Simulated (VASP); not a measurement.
A run of VASP 6.6.1 is set up as follows.

Contents of INCAR:

```
PREC     = Accurate       # precision mode
ENCUT    = 500            # plane-wave cutoff, eV
EDIFF    = 1E-7           # SCF threshold, eV
ISMEAR   = 0              # smearing method
SIGMA    = 0.01           # smearing width, eV
LREAL    = False          # projectors in reciprocal space
LASPH    = True           # aspherical terms in the spheres
NELM     = 120            # most SCF steps
ALGO     = Normal         # electronic algorithm
ISIF     = 3              # what is computed and relaxed
LWAVE    = False          # write WAVECAR
LCHARG   = False          # write CHGCAR
GGA      = PE             # functional
IBRION   = 2              # ionic algorithm
NSW      = 50             # ionic steps
EDIFFG   = -0.01          # ionic threshold
PSTRESS  = 50.0         
GGA_COMPAT= False        
NELMIN   = 4
```

Contents of KPOINTS:

```
Automatic mesh
0
Gamma
  6 6 6
```

Contents of POSCAR:

```
CdS
1.0
    0.0000000000      2.9165000000      2.9165000000
    2.9165000000      0.0000000000      2.9165000000
    2.9165000000      2.9165000000      0.0000000000
Cd S
1 1
Direct
    0.0000000000      0.0000000000      0.0000000000
    0.2500000000      0.2500000000      0.2500000000
```

Potentials or basis: VASP PAW PBE potentials, release 64 (Cd, S).

Launch:

```sh
$ cat potpaw_PBE.64/Cd/POTCAR potpaw_PBE.64/S/POTCAR > POTCAR
$ mpirun -np 1 vasp_std > vasp.out
```

Problem. What does it give for the space group after relaxing (to 0.1 Å)?

Solution. F-43m (No. 216).

Problem. Estimate the relaxed cell.

Solution. a = 4.090 Å, b = 4.090 Å, c = 4.090 Å, α = 60.00°, β = 60.00°, γ = 60.00°.

Problem. Predict the relaxed volume.

Solution. 24.20 Å³/atom.

Problem. Estimate the band gap on the k mesh.

Solution. 1.20 eV.

Final structure:
```
Cd S
1.0
     0.00000    2.89232    2.89232
     2.89232    0.00000    2.89232
     2.89232    2.89232    0.00000
Cd S
1 1
Cartesian
  0.0000 0.0000 0.0000
  1.4462 1.4462 1.4462
```

Caveat: the cell is relaxed towards a set pressure, so the run minimises the enthalpy, not the energy. PBE gaps usually lie below the measured ones, often by a third to a half.

Timing: the PBE cell relaxation behind this (2 atoms in its input) took 29 s (wall time) on one MPI rank of Intel Xeon 8481C. The host was shared with other jobs, which can slow a run.
